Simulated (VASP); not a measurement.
Input of a VASP 6.6.1 run:

File INCAR:

```
SYSTEM = Li2C
ALGO = Normal
EDIFF = 1E-6
ENCUT = 520
GGA = PE
ISIF = 2
ISMEAR = 0
LASPH = .True.
LCHARG = .False.
LREAL = .False.
LWAVE = .False.
NBANDS = 12
NELM = 60
PREC = Accurate
SIGMA = 0.1
```

The input KPOINTS:

```
k-points
0
Gamma
  24 24 24
  0 0 0
```

POSCAR

```
Li2C
1.0
   -1.3454532102      1.3454532102      3.7068948718
    1.3454532102     -1.3454532102      3.7068948718
    1.3454532102      1.3454532102     -3.7068948718
Li C
2 1
Direct
    0.6459220033      0.6459220033      0.0000000000
    0.3540779967      0.3540779967      0.0000000000
    0.0000000000      0.0000000000      0.0000000000
```

Potentials or basis: VASP PAW PBE potentials, release 64 (Li_sv, C).

The run is started by

```sh
$ cat potpaw_PBE.64/Li_sv/POTCAR potpaw_PBE.64/C/POTCAR > POTCAR
$ mpirun -np 1 vasp_std > vasp.out
```

**Question.** What does it give for the largest force?

**Answer.** 0.009 eV/Å.

**Question.** What does it give for the band gap on the k mesh?

**Answer.** Zero (bands 5 and 6 overlap by 3.44 eV).

Forces on the atoms (eV/Å):
```
Li   0.000  0.000  0.009
Li   0.000  0.000 -0.009
C    0.000  0.000  0.000
```

Time and hardware: the PBE single point behind this (3 atoms in its input) needed 5.5 min (wall time) on one MPI rank of Intel Xeon Platinum 8259CL (Skylake/Cascade Lake). The host was shared with other jobs, which can slow a run.
